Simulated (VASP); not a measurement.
**ZrC: relaxation of cell and atoms with PBEsol**

Crystal: ZrC.

```
Zr C
1.0
     0.00000    2.36500    2.36500
     2.36500    0.00000    2.36500
     2.36500    2.36500    0.00000
Zr C
1 1
Direct
  0.50000 0.50000 0.50000
  0.00000 0.00000 0.00000
```

* Program: VASP 6.6.1
* Task: relaxation of cell and atoms
* Functional: PBEsol
* Potentials or basis: VASP PAW PBE potentials, release 64 (Zr_sv, C)
* Cutoff: 600 eV
* k mesh: 17 × 17 × 17
* Occupations: methfessel-paxton, width 0.05 eV
* Spin: no spin polarisation
* Dipole correction: no
* Further INCAR settings: ALGO = Normal; EDIFF = 1e-06; IBRION = 2; EDIFFG = -0.03; NSW = 80; ISIF = 3

```json
{
  "Relaxed volume": "12.75 Å³/atom",
  "Relaxed cell": "a = 3.304 Å, b = 3.304 Å, c = 3.304 Å, α = 60.00°, β = 60.00°, γ = 60.00°",
  "Space group after relaxing (to 0.1 Å)": "Fm-3m (No. 225)",
  "Energy gained by relaxing": "13.0 meV/atom",
  "Ionic steps": "3",
  "Pressure after relaxing": "-0.2 GPa",
  "Band gap on the k mesh": "zero (bands 8 and 9 overlap by 1.33 eV)"
}
```

Step by step:
| step | energy change (eV) | largest force (eV/Å) | pressure (GPa) | volume (Å³) |
| --- | --- | --- | --- | --- |
| 1 | 0.0000 | 0.0000 | -8.25 | 26.46 |
| 2 | 0.0501 | 0.0000 | 16.66 | 23.93 |
| 3 | -0.0260 | 0.0000 | -0.15 | 25.49 |

Final structure:
```
Zr C
1.0
     0.00000    2.33596    2.33596
     2.33596    0.00000    2.33596
     2.33596    2.33596    0.00000
Zr C
1 1
Cartesian
  2.3360 2.3360 2.3360
  0.0000 0.0000 0.0000
```

Levels at points of the mesh, in eV from the Fermi level:
```tsv
k point	band 5	band 6	band 7	band 8	band 9	band 10	band 11	band 12
(0.00, 0.00, 0.00)	-11.33	0.97	0.97	0.97	1.08	1.08	1.08	2.88
```

Run time: 67 s on 1 thread of Intel(R) Xeon(R) 6975P-C (Granite Rapids), on a shared host, peak memory 0.22 GiB.

Caveat: the PAW data sets were made with another functional, which shifts forces and pressure a little.
